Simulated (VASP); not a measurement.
# Pt2I7Br (a cell with a defect) in VASP: single point with r2SCAN

Aim: the single point of Pt2I7Br (a cell with a defect) with r2SCAN.

Everything below comes from runs of VASP 6.6.1. Logs are shortened: lines on timing, memory, paths and dates and some standing lists are left out, and cuts for length are marked.

## (1) The cell of the first run

The cell holds a defect, 10 atoms: a = 9.890 Å, b = 6.224 Å, c = 6.240 Å, α = 110.08°, β = 87.48°, γ = 91.52°.

## (2) Single point, r2SCAN

Input file POSCAR:

```
Pt2I7Br
1.0
    0.0758030000      7.1440100000      6.8382410000
    3.5644930000     -3.6650090000      3.5500260000
    3.5776580000      3.7094930000     -3.5187070000
I Br Pt
7 1 2
Direct
    0.2590130000      0.2740710000      0.2342880000
    0.7428010000      0.7292600000      0.7327840000
    0.2829050000      0.7124940000      0.6821130000
    0.7703140000      0.2705540000      0.2636670000
    0.9957600000      0.0065030000      0.5862660000
    0.4867530000      0.4511900000      0.0056320000
    0.0044390000      0.5575280000      0.9648500000
    0.4688550000      0.9873880000      0.5036830000
    0.9989560000      0.0371670000      0.9923160000
    0.4844240000      0.5198750000      0.5149400000
```

Input file INCAR.step1:

```
ALGO = Normal ; EDIFF = 1E-5
ENCUT = 440 ; GGA = PE
GGA_COMPAT = F ; ISMEAR = -1
LASPH = T ; LCHARG = F
LREAL = F ; LWAVE = T
NBANDS = 49 ; NELM = 120
PREC = Accurate ; SIGMA = 0.1
```

Input file INCAR.step2:

```
ALGO = Normal ; EDIFF = 1E-6
ENCUT = 440 ; GGA_COMPAT = F
ISIF = 2 ; ISMEAR = -1
ISTART = 1 ; LASPH = T
LCHARG = F ; LMIXTAU = T
LREAL = F ; LWAVE = F
METAGGA = R2SCAN ; NBANDS = 49
NELM = 120 ; PREC = Accurate
SIGMA = 0.1
```

Input file KPOINTS:

```
Automatic mesh
0
Gamma
  2 3 3
  0 0.5 0
```

Potentials or basis: VASP PAW PBE potentials, release 64 (I, Br, Pt).

Launch:

```sh
$ cat potpaw_PBE.64/I/POTCAR potpaw_PBE.64/Br/POTCAR potpaw_PBE.64/Pt/POTCAR > POTCAR
$ cp INCAR.step1 INCAR
$ mpirun -np 1 vasp_std > vasp.out
$ cp INCAR.step2 INCAR
$ mpirun -np 1 vasp_std > vasp.out
```

OUTCAR:

```text
EDIFF = 1E-6
   ENCUT = 440
   ISIF = 2
   ISMEAR = -1
   ISTART = 1
   LASPH = T
   LREAL = F
   METAGGA = R2SCAN
   NELM = 120
   PREC = Accurate

 ion  position               nearest neighbor table
   1  0.259  0.274  0.234-  10 2.95   6 3.00   9 3.11   3 3.18
   2  0.743  0.729  0.733-  10 3.00   9 3.27   5 3.27   4 3.32   7 3.39
   3  0.283  0.712  0.682-  10 2.36   8 2.92   1 3.18   7 3.50
   4  0.770  0.271  0.264-   9 2.87   2 3.32  10 3.32
   5  0.996  0.007  0.586-   9 2.48   2 3.27   7 3.43
   6  0.487  0.451  0.006-   1 3.00  10 3.06  10 3.23
   7  0.004  0.558  0.965-   9 2.93   9 3.30   2 3.39   5 3.43   3 3.50
   8  0.469  0.987  0.504-   3 2.92  10 2.94
   9  0.999  0.037  0.992-   5 2.48   4 2.87   7 2.93   1 3.11   2 3.27   7 3.30
  10  0.484  0.520  0.515-   3 2.36   8 2.94   1 2.95   2 3.00   6 3.06   6 3.23   4 3.32

  LATTYP: Found a triclinic cell.
 ALAT       =     6.2241935958
 B/A-ratio  =     3.5846973578
 C/A-ratio  =     1.1475154310
 COS(alpha) =     0.0042167703
 COS(beta)  =     0.5715005316
 COS(gamma) =     0.7381767450

  Lattice vectors:

 A1 = (  -3.5644930000,   3.6650090000,  -3.5500260000)
 A2 = (  -0.0494730000,   7.6049940000, -20.9757070000)
 A3 = (  -7.1421510000,  -0.0444840000,  -0.0313190000)

Analysis of symmetry for initial positions (statically):
=====================================================================
 Subroutine PRICEL returns:
 Original cell was already a primitive cell.

 Routine SETGRP: Setting up the symmetry group for a
 triclinic supercell.

 Subroutine GETGRP returns: Found  1 space group operations
 (whereof  1 operations were pure point group operations)
 out of a pool of  2 trial point group operations.

The static configuration has the point symmetry C_1 .

Analysis of symmetry for dynamics (positions and initial velocities):
=====================================================================
 Subroutine PRICEL returns:
 Original cell was already a primitive cell.

 Routine SETGRP: Setting up the symmetry group for a
 triclinic supercell.

 Subroutine GETGRP returns: Found  1 space group operations
 (whereof  1 operations were pure point group operations)
 out of a pool of  2 trial point group operations.

The dynamic configuration has the point symmetry C_1 .

 Subroutine INISYM returns: Found  1 space group operations
 (whereof  1 operations are pure point group operations),
 and found     1 'primitive' translations

----------------------------------------------------------------------------------------

                                     Primitive cell

  volume of cell :     360.3993

  direct lattice vectors                    reciprocal lattice vectors
     0.075803000  7.144010000  6.838241000    -0.000756671  0.070042269  0.073070646
     3.564493000 -3.665009000  3.550026000     0.140133689 -0.068622818  0.070137853
     3.577658000  3.709493000 -3.518707000     0.139910467  0.066886253 -0.071427973

  length of vectors
     9.889598826  6.224193596  6.240294387     0.101221595  0.171072676  0.170735659

  position of ions in fractional coordinates (direct lattice)
     0.259013000  0.274071000  0.234288000
     0.742801000  0.729260000  0.732784000
     0.282905000  0.712494000  0.682113000
     0.770314000  0.270554000  0.263667000
     0.995760000  0.006503000  0.586266000
     0.486753000  0.451190000  0.005632000
     0.004439000  0.557528000  0.964850000
     0.468855000  0.987388000  0.503683000
     0.998956000  0.037167000  0.992316000
     0.484424000  0.519875000  0.514940000

  ion indices of the primitive-cell ions
   primitive index   ion index
                 1           1
                 2           2
                 3           3
                 4           4
                 5           5
                 6           6
                 7           7
                 8           8
                 9           9
                10          10

----------------------------------------------------------------------------------------

 KPOINTS: Automatic mesh

Automatic generation of k-mesh.
 Grid dimensions read from file:
 generate k-points for:    2    3    3

 Generating k-lattice:

  Cartesian coordinates                     Fractional coordinates (reciprocal lattice)
    -0.000378336  0.035021134  0.036535323     0.500000000  0.000000000  0.000000000
     0.046711230 -0.022874273  0.023379284    -0.000000000  0.333333333 -0.000000000
     0.046636822  0.022295418 -0.023809324    -0.000000000 -0.000000000  0.333333333

  Length of vectors
     0.050610798  0.057024225  0.056911886

  Shift w.r.t. Gamma in fractional coordinates (k-lattice)
     0.000000000  0.500000000  0.000000000

 Subroutine IBZKPT returns following result:
 ===========================================

 Found     10 irreducible k-points:

 Following reciprocal coordinates:
            Coordinates               Weight
  0.000000  0.166667  0.000000      2.000000
  0.500000  0.166667  0.000000      2.000000
  0.000000  0.500000 -0.000000      1.000000
  0.500000  0.500000  0.000000      1.000000
  0.000000  0.166667  0.333333      2.000000
  0.500000  0.166667  0.333333      2.000000
  0.000000  0.500000  0.333333      2.000000
  0.500000  0.500000  0.333333      2.000000
  0.000000 -0.166667  0.333333      2.000000
  0.500000 -0.166667  0.333333      2.000000
   k-points           NKPTS =     10   k-points in BZ     NKDIM =     10   number of bands    NBANDS=     49
   number of dos      NEDOS =    301   number of ions     NIONS =     10
   total plane-waves  NPLWV = 161280
   dimension x,y,z NGX =    70 NGY =   48 NGZ =   48
   dimension x,y,z NGXF=   140 NGYF=   96 NGZF=   96
   ions per type =               7   1   2
   NGX,Y,Z   is equivalent  to a cutoff of  11.77, 12.82, 12.79 a.u.
   NGXF,Y,Z  is equivalent  to a cutoff of  23.53, 25.64, 25.58 a.u.
 SYSTEM =  unknown system
   PREC   = accura    normal or accurate (medium, high low for compatibility)
   ISTART =      1    job   : 0-new  1-cont  2-samecut
   ICHARG =      0    charge: 1-file 2-atom 10-const
   ISPIN  =      1    spin polarized calculation?
   LNONCOLLINEAR =      F non collinear calculations
   LSORBIT =      F    spin-orbit coupling
   LASPH  =      T    aspherical Exc in radial PAW
   ENCUT  =  440.0 eV  32.34 Ry    5.69 a.u.  16.91 10.65 10.67*2*pi/ulx,y,z
   NELM   =    120;   NELMIN=  2; NELMDL=  0     # of ELM steps
   EDIFF  = 0.1E-05   stopping-criterion for ELM
   LREAL  =      F    real-space projection
   EDIFFG = 0.1E-04   stopping-criterion for IOM
   NSW    =      0    number of steps for IOM
   IBRION =     -1    ionic relax: 0-MD 1-quasi-New 2-CG
   NFREE  =      0    steps in history (QN), initial steepest desc. (CG)
   ISIF   =      2    stress and relaxation
   ISYM   =      2    0-nonsym 1-usesym 2-fastsym
   POTIM  = 0.5000    time-step for ionic-motion
   TEBEG  =    0.0;   TEEND  =   0.0 temperature during run
   PSTRESS=    0.0 pullay stress
   NELECT =      76.0000    total number of electrons
   NUPDOWN=      -1.0000    fix difference up-down
   EMIN   =  10.00;   EMAX   =-10.00  energy-range for DOS
   EFERMI =   0.00;   METHOD = LEGACY
   ISMEAR =    -1;   SIGMA  =   0.10  broadening in eV -4-tet -1-fermi 0-gaus
   EFERMI_NEDOS =   21; number of points for ismear=-14 and -15
   IALGO  =     38    algorithm
   IMIX   =      4    mixing-type and parameters
     AMIX     =   0.40;   BMIX     =  1.00
     AMIX_MAG =   1.60;   BMIX_MAG =  1.00
  volume/ion in A,a.u.               =      36.04       243.21
  Fermi-wavevector in a.u.,A,eV,Ry     =   0.974432  1.841409 12.918963  0.949517
  Thomas-Fermi vector in A             =   2.104891
   LORBIT       =      0    0 simple, 1 ext, 2 COOP (PROOUT), +10 PAW based schemes
   METAGGA = R2SCAN    functional components
   LHFCALC =     F    Hartree Fock is set to
   AEXX    =    0.0000 exact exchange contribution
   IVDW    =     0    specifies the selected vdW correction
   LEPSILON=     F    determine dielectric tensor
   LRPA    =     F    only Hartree local field effects (RPA)
 non-spin polarized calculation
  energy-cutoff  :      440.00
  volume of cell :      360.40
 maximum number of plane-waves:      7569
 NGX is ok and might be reduce to    70
   NGX = 33   NGY = 21   NGZ = 21

 number of electron      76.0000003 magnetization

 Free energy of the ion-electron system (eV)
  ---------------------------------------------------
  ext. energy  EPLUGINS =         0.00000000
  ---------------------------------------------------
  free energy    TOTEN  =      -283.47567387 eV

  energy without entropy =     -283.14574061  energy(sigma->0) =     -283.31070724

 E-fermi :   3.2942     XC(G=0):  -8.9668

 val. band max:        3.2938652121   @ k =   0.0000   0.5000   0.3333
 cond. band min:       3.3113445640   @ k =   0.5000   0.5000   0.3333
 fundamental gap:      0.0174793519
 Fermi energy:         3.2942058328

 k-point     1 :       0.0000    0.1667    0.0000
  band No.  band energies     occupation
      1     -11.9582      2.00000
      2     -10.8800      2.00000
      3     -10.4066      2.00000
      4     -10.1513      2.00000
      5      -9.6736      2.00000
      6      -9.2816      2.00000
[... 41 lines left out ...]
     48       9.0303      0.00000
     49       9.5645      0.00000

 k-point     2 :       0.5000    0.1667    0.0000
  band No.  band energies     occupation
      1     -11.9535      2.00000
      2     -10.8679      2.00000
      3     -10.4908      2.00000
      4     -10.0929      2.00000
      5      -9.6607      2.00000
      6      -9.2577      2.00000
[... 41 lines left out ...]
     48       9.1652      0.00000
     49       9.4849      0.00000

 k-point     3 :       0.0000    0.5000   -0.0000
  band No.  band energies     occupation
      1     -11.8479      2.00000
      2     -10.9634      2.00000
      3     -10.3053      2.00000
      4     -10.0942      2.00000
      5      -9.8232      2.00000
      6      -9.3583      2.00000
[... 41 lines left out ...]
     48       9.6447      0.00000
     49       9.9422      0.00000

 k-point     4 :       0.5000    0.5000    0.0000
  band No.  band energies     occupation
      1     -11.8459      2.00000
      2     -10.9551      2.00000
      3     -10.3522      2.00000
      4     -10.0328      2.00000
      5      -9.8837      2.00000
      6      -9.3092      2.00000
[... 41 lines left out ...]
     48       9.6515      0.00000
     49       9.9803      0.00000

 k-point     5 :       0.0000    0.1667    0.3333
  band No.  band energies     occupation
      1     -11.9024      2.00000
      2     -10.7839      2.00000
      3     -10.4194      2.00000
      4     -10.1839      2.00000
      5      -9.6391      2.00000
      6      -9.4463      2.00000
[... 41 lines left out ...]
     48       9.7959      0.00000
     49       9.9570      0.00000

 k-point     6 :       0.5000    0.1667    0.3333
  band No.  band energies     occupation
      1     -11.8999      2.00000
      2     -10.7821      2.00000
      3     -10.4086      2.00000
      4     -10.2217      2.00000
      5      -9.6465      2.00000
      6      -9.4829      2.00000
[... 41 lines left out ...]
     48       9.6799      0.00000
     49       9.8397      0.00000

 k-point     7 :       0.0000    0.5000    0.3333
  band No.  band energies     occupation
      1     -11.8546      2.00000
      2     -10.8937      2.00000
      3     -10.3208      2.00000
      4     -10.1862      2.00000
      5      -9.8251      2.00000
      6      -9.4189      2.00000
[... 41 lines left out ...]
     48       9.5130      0.00000
     49       9.7112      0.00000

 k-point     8 :       0.5000    0.5000    0.3333
  band No.  band energies     occupation
      1     -11.8530      2.00000
      2     -10.8881      2.00000
      3     -10.3281      2.00000
      4     -10.1813      2.00000
      5      -9.8548      2.00000
      6      -9.4756      2.00000
[... 41 lines left out ...]
     48       9.4845      0.00000
     49       9.7654      0.00000

 k-point     9 :       0.0000   -0.1667    0.3333
  band No.  band energies     occupation
      1     -11.9289      2.00000
      2     -10.8219      2.00000
      3     -10.3776      2.00000
      4     -10.2403      2.00000
      5      -9.6632      2.00000
      6      -9.4038      2.00000
[... 41 lines left out ...]
     48       9.2772      0.00000
     49       9.4345      0.00000

 k-point    10 :       0.5000   -0.1667    0.3333
  band No.  band energies     occupation
      1     -11.9260      2.00000
      2     -10.8156      2.00000
      3     -10.4064      2.00000
      4     -10.2337      2.00000
      5      -9.6608      2.00000
      6      -9.4547      2.00000
[... 41 lines left out ...]
     48       9.6413      0.00000
     49       9.6975      0.00000

------------------------ aborting loop because EDIFF is reached ----------------------------------------

  FORCE on cell =-STRESS in cart. coord.  units (eV):
  Direction    XX          YY          ZZ          XY          YZ          ZX
  --------------------------------------------------------------------------------------
  -------------------------------------------------------------------------------------
  Total        3.4984590      2.5722204      0.0328733     -1.7782547      0.8187299     -3.5426325
  in kB       15.5526149     11.4349641      0.1461402     -7.9053409      3.6397141    -15.7489909
  external PRESSURE =       9.0445731 kB  Pullay stress =       0.0000000 kB

 VOLUME and BASIS-vectors are now :
 -----------------------------------------------------------------------------
  energy-cutoff  :      440.00
  volume of cell :      360.40
      direct lattice vectors                 reciprocal lattice vectors
     0.075803000  7.144010000  6.838241000    -0.000756671  0.070042269  0.073070646
     3.564493000 -3.665009000  3.550026000     0.140133689 -0.068622818  0.070137853
     3.577658000  3.709493000 -3.518707000     0.139910467  0.066886253 -0.071427973

 POSITION                                       TOTAL-FORCE (eV/Angst)
 -----------------------------------------------------------------------------------
      1.83476      1.71501      1.91976        -0.916741     -0.218296     -0.923688
      5.27740      5.35209      5.08989        -0.204774     -0.919349     -1.258291
      5.00149      1.94007      2.06379         2.309972     -1.561546     -1.870276
      1.96609      5.48962      5.30030        -0.516586      0.414358      0.173661
      2.19612      9.26464      4.76943        -0.763716     -0.431647      0.971009
      1.66531      1.84464      4.91045         0.181562     -0.023904      0.804877
      5.43954      1.56747     -1.38543         0.815506      0.085221      0.724467
      5.35708      1.59913      4.93908         0.049006     -0.068645      0.476492
      3.75837     10.68132      3.47138         0.835211      0.622903     -0.840836
      3.73209      3.46555      3.34625        -1.789440      2.100907      1.742585
 -----------------------------------------------------------------------------------
    total drift:                               -0.000051      0.000457      0.000532

  FREE ENERGIE OF THE ION-ELECTRON SYSTEM (eV)
  ---------------------------------------------------
  free  energy   TOTEN  =      -283.4756738650 eV

  energy  without entropy=     -283.1457406107  energy(sigma->0) =     -283.31070724
```

It took 6.6 min on 1 thread of Intel Xeon Platinum 8488C (Sapphire Rapids), shared host; peak memory 0.48 GiB.

What came out:

- Free energy: -283.4757 eV
- Pressure: 0.9 GPa
- Largest force: 3.357 eV/Å
- Band gap on the k mesh: zero (bands 38 and 39 overlap by 0.27 eV)

Forces in eV/Å, atoms in the order of the input:
```
I   -0.917 -0.218 -0.924
I   -0.205 -0.919 -1.258
I    2.310 -1.562 -1.870
I   -0.517  0.414  0.174
I   -0.764 -0.432  0.971
I    0.182 -0.024  0.805
I    0.816  0.085  0.724
Br   0.049 -0.069  0.476
Pt   0.835  0.623 -0.841
Pt  -1.789  2.101  1.743
```

Levels at points of the mesh, in eV from the Fermi level:
| k point | band 34 | band 35 | band 36 | band 37 | band 38 | band 39 | band 40 | band 41 | band 42 | band 43 |
| --- | --- | --- | --- | --- | --- | --- | --- | --- | --- | --- |
| (0.00, 0.50, 0.00) | -1.03 | -0.95 | -0.77 | -0.34 | -0.21 | -0.11 | 0.08 | 0.45 | 0.70 | 2.34 |
| (0.50, 0.50, 0.00) | -1.06 | -1.01 | -0.82 | -0.59 | -0.33 | 0.17 | 0.48 | 0.54 | 1.11 | 3.08 |

Caveat: the PAW data sets were made with another functional, which shifts forces and pressure a little; spin-orbit coupling is left out, which moves the levels of the heavy elements.
